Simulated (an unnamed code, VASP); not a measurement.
**One calculation of GaN, two programs**

```
Ga N
1.0
     4.49787    0.00000    0.00000
     0.00000   -4.49787    0.00000
     0.00000    0.00000   -4.49787
Ga N
4 4
Cartesian
  0.2598 -0.2598 -0.2598
  2.2489 -2.2489 0.0000
  2.2489 0.0000 -2.2489
  0.0000 -2.2489 -2.2489
  3.3734 -3.3734 -3.3734
  1.1245 -1.1245 -3.3734
  1.1245 -3.3734 -1.1245
  3.3734 -1.1245 -1.1245
```

Alike in both runs: task single point; functional r2SCAN; k mesh 6 × 6 × 6; occupations gaussian, width 0.05 eV; no spin polarisation.

|  | VASP | unnamed code |
| --- | --- | --- |
| version | VASP 6.6.1 | unnamed code |
| potentials or method | VASP PAW PBE potentials, release 64 (Ga_d, N), cutoff 520 eV | scalar-relativistic, plane waves, PAW |
| valence electrons in the cell | 72 | 72 |

|  | VASP | unnamed code | unnamed code less VASP |
| --- | --- | --- | --- |
| gap on the k mesh at the Fermi level (eV) | 0.87 | 0.90 | +0.033 |
| least direct gap on the mesh (eV) | 0.87 | 0.90 | +0.033 |
| pressure (GPa) | 4.5 | 3.4 | -1.05 |
| traceless stress, the component that is largest in VASP (GPa) | 0.66 | 0.51 | -0.147 |
| rms of the force components (eV/Å) | 1.218 | 1.201 | -0.0173 |

VASP's potentials were made for PBE, not for r2SCAN. Atom by atom the forces differ by 0.023 eV/Å (rms over components).

Run times:

|  | VASP | unnamed code |
| --- | --- | --- |
| wall time | not given | 32 s |
| run on | 1 core | 1 thread |
| processor | Intel Xeon 6975P-C (Granite Rapids) | Intel Xeon Platinum 8259CL (Skylake/Cascade Lake) |
| launch command | `mpirun -np 1 vasp_std > vasp.out` | `dft run input.yaml --threads 1 --pin off --max-ram 2560MiB --backend cpu --events-out ev --progress --plain --runs-dir out` |

Each run was timed once on a host shared with other jobs, which can slow it. A time includes anything else that the run computed. The unnamed code was a development build.
